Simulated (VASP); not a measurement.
# Zr2SbH (P1) in VASP: single point with PBE

Aim: the single point of Zr2SbH with PBE.

Everything below comes from runs of VASP 6.6.1. Logs are shortened: lines on timing, memory, paths and dates and some standing lists are left out, and cuts for length are marked.

### Step 1. The cell of the first run

The typed cell holds 8 atoms: a = 3.333 Å, b = 3.567 Å, c = 13.749 Å, α = 86.18°, β = 85.17°, γ = 63.94°.

### Step 2. Single point, PBE

Input file INCAR:

```
PREC     = Accurate       # precision mode
ENCUT    = 520            # plane-wave cutoff, eV
EDIFF    = 1E-6           # SCF threshold, eV
ISMEAR   = 0              # smearing method
SIGMA    = 0.1            # smearing width, eV
LREAL    = False          # projectors in reciprocal space
LASPH    = True           # aspherical terms in the spheres
NELM     = 80             # most SCF steps
ALGO     = Normal         # electronic algorithm
ISIF     = 2              # what is computed and relaxed
LWAVE    = False          # write WAVECAR
LCHARG   = False          # write CHGCAR
GGA      = PE             # functional
NBANDS   = 40             # bands
```

Input file KPOINTS:

```
Automatic mesh
0
Gamma
  6 6 2
```

Input file POSCAR:

```
Zr2SbH
1.0
    3.3331179089      0.0000000000      0.0000000000
    1.5675011844      3.2046404518      0.0000000000
    1.1578155034      0.4526477644     13.6923332021
Zr Sb H
4 2 2
Direct
    0.8121831033      0.3491982119      0.5770513753
    0.2450375619      0.8168728509      0.0775936033
    0.7248959363      0.2948195530      0.8935056606
    0.1605666690      0.7652874531      0.3953680872
    0.4462877101      0.9555450553      0.7343333716
    0.8667860256      0.4231156728      0.2360292121
    0.5929174281      0.1854093268      0.0408877145
    0.1513255657      0.7097518762      0.5452309754
```

Potentials or basis: VASP PAW PBE potentials, release 64 (Zr_sv, Sb, H).

Started as:

```sh
> cat potpaw_PBE.64/Zr_sv/POTCAR potpaw_PBE.64/Sb/POTCAR potpaw_PBE.64/H/POTCAR > POTCAR
> mpirun -np 1 vasp_std > vasp.out
```

OUTCAR:

```text
PREC = Accurate
   ENCUT = 520
   EDIFF = 1E-6
   ISMEAR = 0
   LREAL = False
   LASPH = True
   NELM = 80
   ISIF = 2
   GGA = PE

 ion  position               nearest neighbor table
   1  0.812  0.349  0.577-   8 2.06   8 2.07   8 2.11   5 2.95   5 2.97   5 2.98   4 3.16   4 3.21
                             4 3.28
   2  0.245  0.817  0.078-   7 2.07   7 2.11   7 2.12   6 2.96   6 2.97   6 3.00   3 3.12   3 3.14
                             3 3.61
   3  0.725  0.295  0.894-   7 2.08   5 2.97   5 2.99   5 2.99   2 3.12   2 3.14   2 3.61
   4  0.161  0.765  0.395-   8 2.06   6 2.97   6 2.99   6 3.00   1 3.16   1 3.21   1 3.28
   5  0.446  0.956  0.734-   1 2.95   1 2.97   3 2.97   1 2.98   3 2.99   3 2.99
   6  0.867  0.423  0.236-   2 2.96   4 2.97   2 2.97   4 2.99   2 3.00   4 3.00
   7  0.593  0.185  0.041-   2 2.07   3 2.08   2 2.11   2 2.12
   8  0.151  0.710  0.545-   4 2.06   1 2.06   1 2.07   1 2.11

  Warning from LATTYP: Got some problem with cell dimensions!
  Tried to take original basis but could not verify dimensions!
  LATTYP: Found a triclinic cell.
 ALAT       =     3.3331179089
 B/A-ratio  =     1.0977234635
 C/A-ratio  =     4.1248619981
 COS(alpha) =     0.0118019130
 COS(beta)  =     0.0842130235
 COS(gamma) =     0.4825616554

  Lattice vectors:

 A1 = (  -3.3331179089,   0.0000000000,   0.0000000000)
 A2 = (  -1.7656167245,   3.2046404518,   0.0000000000)
 A3 = (  -1.1578155034,  -0.4526477644, -13.6923332021)

Analysis of symmetry for initial positions (statically):
=====================================================================
 Subroutine PRICEL returns:
 Original cell was already a primitive cell.

 Routine SETGRP: Setting up the symmetry group for a
 triclinic supercell.

 Subroutine GETGRP returns: Found  1 space group operations
 (whereof  1 operations were pure point group operations)
 out of a pool of  2 trial point group operations.

The static configuration has the point symmetry C_1 .

Analysis of symmetry for dynamics (positions and initial velocities):
=====================================================================
 Subroutine PRICEL returns:
 Original cell was already a primitive cell.

 Routine SETGRP: Setting up the symmetry group for a
 triclinic supercell.

 Subroutine GETGRP returns: Found  1 space group operations
 (whereof  1 operations were pure point group operations)
 out of a pool of  2 trial point group operations.

The dynamic configuration has the point symmetry C_1 .

 Subroutine INISYM returns: Found  1 space group operations
 (whereof  1 operations are pure point group operations),
 and found     1 'primitive' translations

----------------------------------------------------------------------------------------

                                     Primitive cell

  volume of cell :     146.2539

  direct lattice vectors                    reciprocal lattice vectors
     3.333117909  0.000000000  0.000000000     0.300019389 -0.146749926 -0.020518130
     1.567501184  3.204640452  0.000000000     0.000000000  0.312047487 -0.010315817
     1.157815503  0.452647764 13.692333202     0.000000000  0.000000000  0.073033572

  length of vectors
     3.333117909  3.567461337 13.748651398     0.334616450  0.312217953  0.073033572

  position of ions in fractional coordinates (direct lattice)
     0.812183103  0.349198212  0.577051375
     0.245037562  0.816872851  0.077593603
     0.724895936  0.294819553  0.893505661
     0.160566669  0.765287453  0.395368087
     0.446287710  0.955545055  0.734333372
     0.866786026  0.423115673  0.236029212
     0.592917428  0.185409327  0.040887715
     0.151325566  0.709751876  0.545230975

  ion indices of the primitive-cell ions
   primitive index   ion index
                 1           1
                 2           2
                 3           3
                 4           4
                 5           5
                 6           6
                 7           7
                 8           8

----------------------------------------------------------------------------------------

 KPOINTS: Automatic mesh

Automatic generation of k-mesh.
 Grid dimensions read from file:
 generate k-points for:    6    6    2

 Generating k-lattice:

  Cartesian coordinates                     Fractional coordinates (reciprocal lattice)
     0.050003232 -0.024458321 -0.003419688     0.166666667  0.000000000  0.000000000
     0.000000000  0.052007915 -0.001719303     0.000000000  0.166666667  0.000000000
     0.000000000  0.000000000  0.036516786     0.000000000  0.000000000  0.500000000

  Length of vectors
     0.055769408  0.052036326  0.036516786

  Shift w.r.t. Gamma in fractional coordinates (k-lattice)
     0.000000000  0.000000000  0.000000000

 Subroutine IBZKPT returns following result:
 ===========================================

 Found     40 irreducible k-points:

 Following reciprocal coordinates:
            Coordinates               Weight
  0.000000  0.000000  0.000000      1.000000
  0.166667  0.000000  0.000000      2.000000
  0.333333  0.000000  0.000000      2.000000
  0.500000  0.000000  0.000000      1.000000
  0.000000  0.166667 -0.000000      2.000000
  0.166667  0.166667  0.000000      2.000000
[... 16 lines left out ...]
  0.333333  0.000000  0.500000      2.000000
  0.500000  0.000000  0.500000      1.000000
 [... further k-points ...]
   k-points           NKPTS =     40   k-points in BZ     NKDIM =     40   number of bands    NBANDS=     40
   number of dos      NEDOS =    301   number of ions     NIONS =      8
   total plane-waves  NPLWV =  84672
   dimension x,y,z NGX =    28 NGY =   28 NGZ =  108
   dimension x,y,z NGXF=    56 NGYF=   56 NGZF=  216
   ions per type =               4   2   2
   NGX,Y,Z   is equivalent  to a cutoff of  13.97, 13.05, 13.06 a.u.
   NGXF,Y,Z  is equivalent  to a cutoff of  27.93, 26.10, 26.12 a.u.
 SYSTEM =  unknown system
   PREC   = accura    normal or accurate (medium, high low for compatibility)
   ISTART =      0    job   : 0-new  1-cont  2-samecut
   ICHARG =      2    charge: 1-file 2-atom 10-const
   ISPIN  =      1    spin polarized calculation?
   LNONCOLLINEAR =      F non collinear calculations
   LSORBIT =      F    spin-orbit coupling
   LASPH  =      T    aspherical Exc in radial PAW
   ENCUT  =  520.0 eV  38.22 Ry    6.18 a.u.   6.20  6.63 25.56*2*pi/ulx,y,z
   NELM   =     80;   NELMIN=  2; NELMDL= -5     # of ELM steps
   EDIFF  = 0.1E-05   stopping-criterion for ELM
   LREAL  =      F    real-space projection
   EDIFFG = 0.1E-04   stopping-criterion for IOM
   NSW    =      0    number of steps for IOM
   IBRION =     -1    ionic relax: 0-MD 1-quasi-New 2-CG
   NFREE  =      0    steps in history (QN), initial steepest desc. (CG)
   ISIF   =      2    stress and relaxation
   ISYM   =      2    0-nonsym 1-usesym 2-fastsym
   POTIM  = 0.5000    time-step for ionic-motion
   TEBEG  =    0.0;   TEEND  =   0.0 temperature during run
   PSTRESS=    0.0 pullay stress
   NELECT =      60.0000    total number of electrons
   NUPDOWN=      -1.0000    fix difference up-down
   EMIN   =  10.00;   EMAX   =-10.00  energy-range for DOS
   EFERMI =   0.00;   METHOD = LEGACY
   ISMEAR =     0;   SIGMA  =   0.10  broadening in eV -4-tet -1-fermi 0-gaus
   EFERMI_NEDOS =   21; number of points for ismear=-14 and -15
   IALGO  =     38    algorithm
   IMIX   =      4    mixing-type and parameters
     AMIX     =   0.40;   BMIX     =  1.00
     AMIX_MAG =   1.60;   BMIX_MAG =  1.00
  volume/ion in A,a.u.               =      18.28       123.37
  Fermi-wavevector in a.u.,A,eV,Ry     =   1.216436  2.298732 20.132781  1.479718
  Thomas-Fermi vector in A             =   2.351790
   LORBIT       =      0    0 simple, 1 ext, 2 COOP (PROOUT), +10 PAW based schemes
   GGA     = PE    functional components
   LHFCALC =     F    Hartree Fock is set to
   AEXX    =    0.0000 exact exchange contribution
   IVDW    =     0    specifies the selected vdW correction
   LEPSILON=     F    determine dielectric tensor
   LRPA    =     F    only Hartree local field effects (RPA)
 non-spin polarized calculation
 Gauss-broadening in eV      SIGMA  =   0.10
  energy-cutoff  :      520.00
  volume of cell :      146.25
 maximum number of plane-waves:      3962
 NGX is ok and might be reduce to    28
   NGX = 13   NGY = 13   NGZ = 51

 number of electron      60.0000000 magnetization

 Free energy of the ion-electron system (eV)
  ---------------------------------------------------
  ext. energy  EPLUGINS =         0.00000000
  ---------------------------------------------------
  free energy    TOTEN  =       -52.70032696 eV

  energy without entropy =      -52.66217492  energy(sigma->0) =      -52.68125094

 E-fermi :   9.0635     XC(G=0): -10.9364

 val. band max:        9.0628985017   @ k =  -0.1667   0.3333   0.5000
 cond. band min:       9.0832395419   @ k =   0.1667   0.0000   0.5000
 fundamental gap:      0.0203410402
 Fermi energy:         9.0634816850

 k-point     1 :       0.0000    0.0000    0.0000
  band No.  band energies     occupation
      1     -40.0576      2.00000
      2     -39.9488      2.00000
      3     -39.9327      2.00000
      4     -39.8702      2.00000
      5     -18.3196      2.00000
      6     -18.2346      2.00000
[... 32 lines left out ...]
     39      11.3628      0.00000
     40      11.5982      0.00000

 k-point     2 :       0.1667    0.0000    0.0000
  band No.  band energies     occupation
      1     -40.0455      2.00000
      2     -39.9352      2.00000
      3     -39.9253      2.00000
      4     -39.8644      2.00000
      5     -18.2951      2.00000
      6     -18.2113      2.00000
[... 32 lines left out ...]
     39      11.2784      0.00000
     40      11.6321      0.00000

 k-point     3 :       0.3333    0.0000    0.0000
  band No.  band energies     occupation
      1     -40.0210      2.00000
      2     -39.9106      2.00000
      3     -39.9062      2.00000
      4     -39.8545      2.00000
      5     -18.3237      2.00000
      6     -18.2269      2.00000
[... 32 lines left out ...]
     39      11.6515      0.00000
     40      11.7381      0.00000

 k-point     4 :       0.5000    0.0000    0.0000
  band No.  band energies     occupation
      1     -40.0085      2.00000
      2     -39.9033      2.00000
      3     -39.8899      2.00000
      4     -39.8512      2.00000
      5     -18.4074      2.00000
      6     -18.2933      2.00000
[... 32 lines left out ...]
     39      12.3715      0.00000
     40      12.4561      0.00000
[... 772 lines left out ...]
     39      11.1099      0.00000
     40      11.5582      0.00000

 k-point    23 :       0.3333    0.0000    0.5000
  band No.  band energies     occupation
      1     -40.0210      2.00000
      2     -39.9106      2.00000
      3     -39.9062      2.00000
      4     -39.8545      2.00000
      5     -18.3237      2.00000
      6     -18.2265      2.00000
[... 32 lines left out ...]
     39      11.7220      0.00000
     40      11.8721      0.00000

 k-point    24 :       0.5000    0.0000    0.5000
  band No.  band energies     occupation
      1     -40.0085      2.00000
      2     -39.9033      2.00000
      3     -39.8899      2.00000
      4     -39.8512      2.00000
      5     -18.4074      2.00000
      6     -18.2932      2.00000
[... 32 lines left out ...]
     39      12.2695      0.00000
     40      12.3909      0.00000

 [... further k-points ...]

------------------------ aborting loop because EDIFF is reached ----------------------------------------

  FORCE on cell =-STRESS in cart. coord.  units (eV):
  Direction    XX          YY          ZZ          XY          YZ          ZX
  --------------------------------------------------------------------------------------
  -------------------------------------------------------------------------------------
  Total       -0.2564984      0.5166353      0.8732055      0.0555467     -0.1573616     -0.1806660
  in kB       -2.8098802      5.6596192      9.5657624      0.6085013     -1.7238601     -1.9791537
  external PRESSURE =       4.1385005 kB  Pullay stress =       0.0000000 kB

 VOLUME and BASIS-vectors are now :
 -----------------------------------------------------------------------------
  energy-cutoff  :      520.00
  volume of cell :      146.25
      direct lattice vectors                 reciprocal lattice vectors
     3.333117909  0.000000000  0.000000000     0.300019389 -0.146749926 -0.020518130
     1.567501184  3.204640452  0.000000000     0.000000000  0.312047487 -0.010315817
     1.157815503  0.452647764 13.692333202     0.000000000  0.000000000  0.073033572

 POSITION                                       TOTAL-FORCE (eV/Angst)
 -----------------------------------------------------------------------------------
      3.92259      1.38026      7.90118        -0.008411     -0.109864     -0.021923
      2.18703      2.65291      1.06244         0.022709     -0.012944     -0.059547
      3.91281      1.34923     12.23418        -0.023015      0.000184      0.044007
      2.19254      2.63143      5.41351         0.014638      0.056077     -0.092729
      3.83557      3.39457     10.05474        -0.009035      0.011764      0.094429
      3.82561      1.46277      3.23179         0.016652      0.004738      0.079021
      2.31423      0.61268      0.55985         0.026558      0.013876     -0.036746
      2.24820      2.52130      7.46548        -0.040094      0.036170     -0.006511
 -----------------------------------------------------------------------------------
    total drift:                               -0.000032      0.000154      0.000990

  FREE ENERGIE OF THE ION-ELECTRON SYSTEM (eV)
  ---------------------------------------------------
  free  energy   TOTEN  =       -52.7003269636 eV

  energy  without entropy=      -52.6621749207  energy(sigma->0) =      -52.68125094
```

Run time: 3.3 min. Hardware: 1 thread of AMD EPYC 9R45 (Zen 5), shared host; peak memory 0.36 GiB.

What came out:

```
Free energy            : -52.7003 eV
Pressure               : 0.4 GPa
Largest force          : 0.112 eV/Å
Band gap on the k mesh : zero (bands 30 and 31 overlap by 0.68 eV)
```

Forces on the atoms (eV/Å):
```
Zr  -0.008 -0.110 -0.022
Zr   0.023 -0.013 -0.060
Zr  -0.023  0.000  0.044
Zr   0.015  0.056 -0.093
Sb  -0.009  0.012  0.094
Sb   0.017  0.005  0.079
H    0.027  0.014 -0.037
H   -0.040  0.036 -0.007
```

Caveat: spin-orbit coupling is left out, which moves the levels of the heavy elements.

The gap in the log of VASP goes by the Fermi energy; the results here count the filled bands.